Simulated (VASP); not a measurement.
# CO (P-6m2) in VASP: notebook

CO is run at these levels: PBE; tasks: single point, relaxation of cell and atoms.

Program: VASP 6.6.1. These are calculated values, not measurements. Logs are shortened: lines on timing, memory, paths and dates and some standing lists are left out, and cuts for length are marked.

## Step 1: The cell of the first run

It takes space group P-6m2 (No. 187, hexagonal). Conventional cell: a = 2.669 Å, b = 2.669 Å, c = 4.002 Å, α = 90.00°, β = 90.00°, γ = 120.00°. Within 3.3 Å of C (site symmetry -6m2) lie 6 O at 2.53 Å and 6 C at 2.67 Å. Within 3.3 Å of O (site symmetry -6m2) lie 6 C at 2.53 Å and 6 O at 2.67 Å.

## Step 2: Single point, PBE

Contents of INCAR:

```
SYSTEM = CO
  ALGO = Normal
  EDIFF = 1E-6
  ENCUT = 600
  GGA = PE
  GGA_COMPAT = .FALSE.
  ISIF = 2
  ISMEAR = 0
  LASPH = .TRUE.
  LCHARG = .FALSE.
  LREAL = .FALSE.
  LWAVE = .FALSE.
  NBANDS = 12
  NELM = 120
  PREC = Accurate
  SIGMA = 0.1
```

Contents of KPOINTS:

```
k-points
0
G
  6 6 4
  0 0 0
```

Contents of POSCAR:

```
CO
1.0
    2.6686608907      0.0000000000      0.0000000000
   -1.3343304454      2.3111281255      0.0000000000
    0.0000000000      0.0000000000      4.0015460815
C O
1 1
Direct
    0.6666666667      0.3333333333      0.0000000000
    0.0000000000      0.0000000000      0.5000000000
```

Potentials or basis: VASP PAW PBE potentials, release 64 (C, O).

Run with:

```console
$ cat potpaw_PBE.64/C/POTCAR potpaw_PBE.64/O/POTCAR > POTCAR
$ mpirun -np 1 vasp_std > vasp.out
```

OUTCAR:

```text
SYSTEM = CO
   EDIFF = 1E-6
   ENCUT = 600
   GGA = PE
   ISIF = 2
   ISMEAR = 0
   LASPH = .TRUE.
   LREAL = .FALSE.
   NELM = 120
   PREC = Accurate

 ion  position               nearest neighbor table
   1  0.667  0.333  0.000-
   2  0.000  0.000  0.500-

  LATTYP: Found a hexagonal cell.
 ALAT       =     2.6686608907
 C/A-ratio  =     1.4994584345

  Lattice vectors:

 A1 = (   2.6686608907,   0.0000000000,   0.0000000000)
 A2 = (  -1.3343304454,   2.3111281255,   0.0000000000)
 A3 = (   0.0000000000,   0.0000000000,   4.0015460815)

Analysis of symmetry for initial positions (statically):
=====================================================================
 Subroutine PRICEL returns:
 Original cell was already a primitive cell.

 Routine SETGRP: Setting up the symmetry group for a
 hexagonal supercell.

 Subroutine GETGRP returns: Found 12 space group operations
 (whereof 12 operations were pure point group operations)
 out of a pool of 24 trial point group operations.

The static configuration has the point symmetry D_3h.

Analysis of symmetry for dynamics (positions and initial velocities):
=====================================================================
 Subroutine PRICEL returns:
 Original cell was already a primitive cell.

 Routine SETGRP: Setting up the symmetry group for a
 hexagonal supercell.

 Subroutine GETGRP returns: Found 12 space group operations
 (whereof 12 operations were pure point group operations)
 out of a pool of 24 trial point group operations.

The dynamic configuration has the point symmetry D_3h.

 Subroutine INISYM returns: Found 12 space group operations
 (whereof 12 operations are pure point group operations),
 and found     1 'primitive' translations

----------------------------------------------------------------------------------------

                                     Primitive cell

  volume of cell :      24.6800

  direct lattice vectors                    reciprocal lattice vectors
     2.668660891  0.000000000  0.000000000     0.374719772  0.216344561  0.000000000
    -1.334330445  2.311128125  0.000000000     0.000000000  0.432689122  0.000000000
     0.000000000  0.000000000  4.001546081     0.000000000  0.000000000  0.249903407

  length of vectors
     2.668660891  2.668660891  4.001546081     0.432689122  0.432689122  0.249903407

  position of ions in fractional coordinates (direct lattice)
[... 84 lines left out ...]
   TEBEG  =    0.0;   TEEND  =   0.0 temperature during run
   PSTRESS=    0.0 pullay stress
   NELECT =      10.0000    total number of electrons
   NUPDOWN=      -1.0000    fix difference up-down
   EMIN   =  10.00;   EMAX   =-10.00  energy-range for DOS
   EFERMI =   0.00;   METHOD = LEGACY
   ISMEAR =     0;   SIGMA  =   0.10  broadening in eV -4-tet -1-fermi 0-gaus
   EFERMI_NEDOS =   21; number of points for ismear=-14 and -15
   IALGO  =     38    algorithm
   IMIX   =      4    mixing-type and parameters
     AMIX     =   0.40;   BMIX     =  1.00
     AMIX_MAG =   1.60;   BMIX_MAG =  1.00
  volume/ion in A,a.u.               =      12.34        83.27
  Fermi-wavevector in a.u.,A,eV,Ry     =   1.211415  2.289243 19.966920  1.467527
  Thomas-Fermi vector in A             =   2.346932
   LORBIT       =      0    0 simple, 1 ext, 2 COOP (PROOUT), +10 PAW based schemes
   GGA     = PE    functional components
   LHFCALC =     F    Hartree Fock is set to
   AEXX    =    0.0000 exact exchange contribution
   IVDW    =     0    specifies the selected vdW correction
   LEPSILON=     F    determine dielectric tensor
   LRPA    =     F    only Hartree local field effects (RPA)
 non-spin polarized calculation
 Gauss-broadening in eV      SIGMA  =   0.10
  energy-cutoff  :      600.00
  volume of cell :       24.68
 maximum number of plane-waves:       844
 NGX is ok and might be reduce to    24

 number of electron      10.0000001 magnetization

 number of electron       9.9999999 magnetization

 Free energy of the ion-electron system (eV)
  ---------------------------------------------------
  ext. energy  EPLUGINS =         0.00000000
  ---------------------------------------------------
  free energy    TOTEN  =        -6.44085439 eV

  energy without entropy =       -6.42476513  energy(sigma->0) =       -6.43280976

 E-fermi :  -0.0950     XC(G=0): -10.0050

 val. band max:       -0.1235209252   @ k =   0.3333   0.0000   0.0000
 cond. band min:      -0.0840248142   @ k =   0.3333   0.0000   0.2500
 fundamental gap:      0.0394961110
 Fermi energy:        -0.0950346851

 k-point     1 :       0.0000    0.0000    0.0000
  band No.  band energies     occupation
      1     -17.1788      2.00000
      2      -9.8628      2.00000
      3      -3.9918      2.00000
      4       0.4748      0.00000
      5       0.4748      0.00000
      6       2.9933      0.00000
      7       3.6867      0.00000
      8       3.6867      0.00000
      9      13.7467      0.00000
     10      17.3242      0.00000
     11      21.1533      0.00000
     12      23.4421      0.00000
[... 286 lines left out ...]
 k-point    21 :       0.3333    0.3333    0.5000
  band No.  band energies     occupation
      1     -15.6283      2.00000
      2      -6.8629      2.00000
      3      -3.0403      2.00000
      4      -2.7455      2.00000
      5      -1.9116      2.00000
      6      -1.1115      2.00000
      7       1.5861      0.00000
      8       2.8015      0.00000
      9      15.8767      0.00000
     10      18.2132      0.00000
     11      18.5365      0.00000
     12      21.1989      0.00000

------------------------ aborting loop because EDIFF is reached ----------------------------------------

  FORCE on cell =-STRESS in cart. coord.  units (eV):
  Direction    XX          YY          ZZ          XY          YZ          ZX
  --------------------------------------------------------------------------------------
  -------------------------------------------------------------------------------------
  Total       -3.0626173     -3.0626173     -5.6587394      0.0000000      0.0000000      0.0000000
  in kB     -198.8190896   -198.8190896   -367.3542269      0.0000000      0.0000000      0.0000000
  external PRESSURE =    -254.9974687 kB  Pullay stress =       0.0000000 kB

 VOLUME and BASIS-vectors are now :
 -----------------------------------------------------------------------------
  energy-cutoff  :      600.00
  volume of cell :       24.68
      direct lattice vectors                 reciprocal lattice vectors
     2.668660891  0.000000000  0.000000000     0.374719772  0.216344561  0.000000000
    -1.334330445  2.311128125  0.000000000     0.000000000  0.432689122  0.000000000
     0.000000000  0.000000000  4.001546081     0.000000000  0.000000000  0.249903407

 POSITION                                       TOTAL-FORCE (eV/Angst)
 -----------------------------------------------------------------------------------
      1.33433      0.77038      0.00000         0.000000      0.000000      0.000000
      0.00000      0.00000      2.00077        -0.000000     -0.000000      0.000000
 -----------------------------------------------------------------------------------
    total drift:                               -0.000000      0.000000      0.000000

  FREE ENERGIE OF THE ION-ELECTRON SYSTEM (eV)
  ---------------------------------------------------
  free  energy   TOTEN  =        -6.4408543857 eV

  energy  without entropy=       -6.4247651258  energy(sigma->0) =       -6.43280976
```

OSZICAR:

```text
N       E                     dE             d eps       ncg     rms          rms(c)
DAV:   1     0.295081689610E+02    0.29508E+02   -0.58197E+03   504   0.844E+02
DAV:   2    -0.681546317393E+01   -0.36324E+02   -0.34326E+02   656   0.151E+02
DAV:   3    -0.828573668714E+01   -0.14703E+01   -0.14649E+01   632   0.282E+01
DAV:   4    -0.829108116322E+01   -0.53445E-02   -0.53443E-02   568   0.204E+00
DAV:   5    -0.829109856075E+01   -0.17398E-04   -0.17398E-04   620   0.111E-01    0.104E+01
DAV:   6    -0.182122863731E+02   -0.99212E+01   -0.18561E+02   544   0.284E+01    0.319E+01
DAV:   7    -0.651531436389E+01    0.11697E+02   -0.10797E+02   584   0.181E+01    0.223E+00
DAV:   8    -0.651645579484E+01   -0.11414E-02   -0.39056E-01   516   0.484E+00    0.167E+00
DAV:   9    -0.646702074814E+01    0.49435E-01   -0.40237E-02   592   0.125E+00    0.102E+00
DAV:  10    -0.644075913503E+01    0.26262E-01   -0.78726E-02   584   0.157E+00    0.206E-01
DAV:  11    -0.644139239750E+01   -0.63326E-03   -0.37113E-03   548   0.378E-01    0.229E-01
DAV:  12    -0.644085979313E+01    0.53260E-03   -0.29999E-03   612   0.149E-01    0.187E-02
DAV:  13    -0.644085773065E+01    0.20625E-05   -0.30183E-05   524   0.406E-02    0.161E-02
DAV:  14    -0.644085481588E+01    0.29148E-05   -0.58508E-06   592   0.180E-02    0.402E-03
DAV:  15    -0.644085438571E+01    0.43018E-06   -0.56246E-07   284   0.485E-03
   1 F= -.64408544E+01 E0= -.64328098E+01  d E =-.160893E-01
```

stdout:

```text
POSCAR found type information on POSCAR C O
 POSCAR found :  2 types and       2 ions
 scaLAPACK will be used
 LDA part: xc-table for (Slater+PW92), standard interpolation
 POSCAR, INCAR and KPOINTS ok, starting setup
 FFT: planning ... GRIDC
 FFT: planning ... GRID_SOFT
 FFT: planning ... GRID
 WAVECAR not read
 entering main loop
```

It used 8.3 s of CPU time on 1 thread of Intel Xeon 8481C, with other jobs on the host.

What came out:

```yaml
Free_energy: -6.4409 eV
Pressure: -25.5 GPa
Band_gap_on_the_k_mesh: zero (bands 5 and 6 overlap by 1.64 eV)
```

Caveat: the k points lie up to 0.45 Å⁻¹ apart, too coarse for converged energies and pressures of a metal.

## Step 3: Single point, PBE, collinear spin, ferromagnetic start

Contents of INCAR:

```
PREC = Accurate ; ENCUT = 600
EDIFF = 1E-6 ; ISMEAR = 0
SIGMA = 0.1 ; LREAL = False
LASPH = True ; NELM = 200
ALGO = Normal ; ISIF = 2
LWAVE = False ; LCHARG = False
ISPIN = 2 ; MAGMOM = 1 1
LORBIT = 11 ; GGA = PE
NBANDS = 16 ; GGA_COMPAT = False
```

Contents of KPOINTS:

```
regular mesh
0
Gamma
  6 6 4
```

POSCAR is that of step 2.

Potentials or basis: VASP PAW PBE potentials, release 64 (C, O).

Run with:

```console
$ cat potpaw_PBE.64/C/POTCAR potpaw_PBE.64/O/POTCAR > POTCAR
$ mpirun -np 1 vasp_std > vasp.out
```

It took 20 s on 1 thread of Intel Xeon 8481C, shared host; peak memory 0.16 GiB.

The run converged. Its results:

| Property | Result |
| --- | --- |
| Free energy | -6.4409 eV |
| Pressure | -25.5 GPa |
| Band gap on the k mesh | zero (filled and empty bands overlap) |
| Net moment | 0.00 μB per cell |
| Valence electrons inside the program's atomic spheres | C 1.87; O 4.60 |

Stress tensor (GPa, compression positive):
```
-19.91   0.00   0.00
  0.00 -19.91   0.00
  0.00   0.00 -36.75
```

Levels at points of the mesh, in eV from the Fermi level:
Spin up:
| k point | band 2 | band 3 | band 4 | band 5 | band 6 | band 7 | band 8 | band 9 |
| --- | --- | --- | --- | --- | --- | --- | --- | --- |
| (0.00, 0.00, 0.00) | -9.77 | -3.90 | 0.57 | 0.57 | 3.09 | 3.78 | 3.78 | 13.84 |
| (0.50, 0.00, 0.00) | -7.60 | -2.96 | -1.46 | -1.35 | -0.29 | 1.61 | 2.79 | 14.78 |
| (0.00, 0.00, 0.50) | -10.89 | -0.51 | 0.20 | 0.62 | 0.62 | 3.72 | 3.72 | 15.56 |
| (0.50, 0.00, 0.50) | -7.40 | -3.66 | -3.44 | -0.04 | 0.77 | 2.40 | 2.45 | 14.55 |
Spin down:
```csv
k point,band 2,band 3,band 4,band 5,band 6,band 7,band 8,band 9
"(0.00, 0.00, 0.00)",-9.77,-3.90,0.57,0.57,3.09,3.78,3.78,13.84
"(0.50, 0.00, 0.00)",-7.60,-2.96,-1.46,-1.35,-0.29,1.61,2.79,14.78
"(0.00, 0.00, 0.50)",-10.89,-0.51,0.20,0.62,0.62,3.72,3.72,15.56
"(0.50, 0.00, 0.50)",-7.40,-3.66,-3.44,-0.04,0.77,2.40,2.45,14.55
```

Caveat: the k points lie up to 0.45 Å⁻¹ apart, too coarse for converged energies and pressures of a metal.

## Step 4: Relaxation of cell and atoms, PBE

This run uses another cell than the first one, of 7.82 Å³/atom.

Contents of INCAR:

```
PREC = Accurate ; ENCUT = 600
EDIFF = 1E-7 ; ISMEAR = 0
SIGMA = 0.1 ; LREAL = F
LASPH = T ; NELM = 120
ALGO = Normal ; ISIF = 3
LWAVE = F ; LCHARG = F
GGA = PE ; IBRION = 2
NSW = 90 ; EDIFFG = -0.04
GGA_COMPAT = F ; NELMIN = 4
```

Contents of KPOINTS:

```
regular mesh
0
Gamma
  6 6 6
```

Contents of POSCAR:

```
CO
1.0
    2.6439171014      0.0000000000      0.0000000000
   -1.3219585507      2.2896993753      0.0000000000
    0.0000000000      0.0000000000      2.5843615858
C O
1 1
Direct
    0.6666666667      0.3333333333      0.0000000000
    0.0000000000      0.0000000000      0.5000000000
```

Run with:

```console
$ cat potpaw_PBE.64/C/POTCAR potpaw_PBE.64/O/POTCAR > POTCAR
$ mpirun -np 1 vasp_std > vasp.out
```

Run time: 14 s. Hardware: 1 thread of Intel Xeon (Emerald Rapids), shared host; peak memory 0.13 GiB.

Results (log left out):

```
Free energy                           : -9.0043 eV
Relaxed volume                        : 8.02 Å³/atom
Relaxed cell                          : a = 2.677 Å, b = 2.677 Å, c = 2.585 Å, α = 90.00°, β = 90.00°, γ = 120.00°
Space group after relaxing (to 0.1 Å) : P-6m2 (No. 187)
Energy gained by relaxing             : 1.9 meV/atom
Ionic steps                           : 4
Pressure after relaxing               : -0.2 GPa
Band gap on the k mesh                : zero (bands 5 and 6 overlap by 2.87 eV)
```

Stress tensor (GPa, compression positive):
```
-0.08  0.00  0.00
 0.00 -0.08  0.00
 0.00  0.00 -0.47
```

Step by step:
```tsv
step	energy change (eV)	largest force (eV/Å)	pressure (GPa)	volume (Å³)
1	0.0000	0.0000	2.59	15.65
2	-0.0029	0.0000	0.14	15.93
3	-0.0030	0.0000	-0.37	15.99
4	-0.0038	0.0000	-0.21	16.04
```

Final structure:
```
C O
1.0
     2.67706    0.00000    0.00000
    -1.33853    2.31840    0.00000
     0.00000    0.00000    2.58478
C O
1 1
Cartesian
  1.3385 0.7728 0.0000
  2.6771 0.0000 1.2924
```

Levels at points of the mesh, in eV from the Fermi level:
```tsv
k point	band 2	band 3	band 4	band 5	band 6	band 7	band 8	band 9
(0.00, 0.00, 0.00)	-6.53	-4.23	-2.68	-2.68	3.42	3.42	5.68	14.11
(0.50, 0.00, 0.00)	-11.40	-4.44	-2.27	-2.16	2.16	2.99	4.72	13.15
(0.00, 0.00, 0.50)	-12.80	-1.59	-1.59	0.86	1.51	2.94	2.94	19.70
(0.50, 0.00, 0.50)	-8.84	-7.36	-6.35	-2.39	1.52	3.41	3.70	16.41
```

Caveat: the k points lie up to 0.45 Å⁻¹ apart in the final cell, too coarse for converged energies and pressures of a metal.

## Step 5: Summary

| task | spin | cell | k mesh | gap on the mesh (eV) | pressure (GPa) |
| --- | --- | --- | --- | --- | --- |
| single point | off | a = 2.669, b = 2.669, c = 4.002 Å, angles 90.0, 90.0, 120.0°, 2 atoms | 6 × 6 × 4 | none | -25.5 |
| single point | collinear, ferromagnetic start | a = 2.669, b = 2.669, c = 4.002 Å, angles 90.0, 90.0, 120.0°, 2 atoms | 6 × 6 × 4 | none | -25.5 |
| relaxation of cell and atoms | off | relaxed from a = 2.644, b = 2.644, c = 2.584 Å, angles 90.0, 90.0, 120.0°, 2 atoms | 6 × 6 × 6 | none | -0.2 |

Alike in all rows: level PBE; potentials or basis VASP PAW PBE potentials, release 64 (C, O); cutoff (eV) 600; smearing gaussian 0.1 eV.

Caveats: all runs use coarse meshes.

Total energies depend on the potentials used, so only differences within one code and one set of settings carry meaning.

The gap in the log of VASP goes by the Fermi energy; the results here count the filled bands.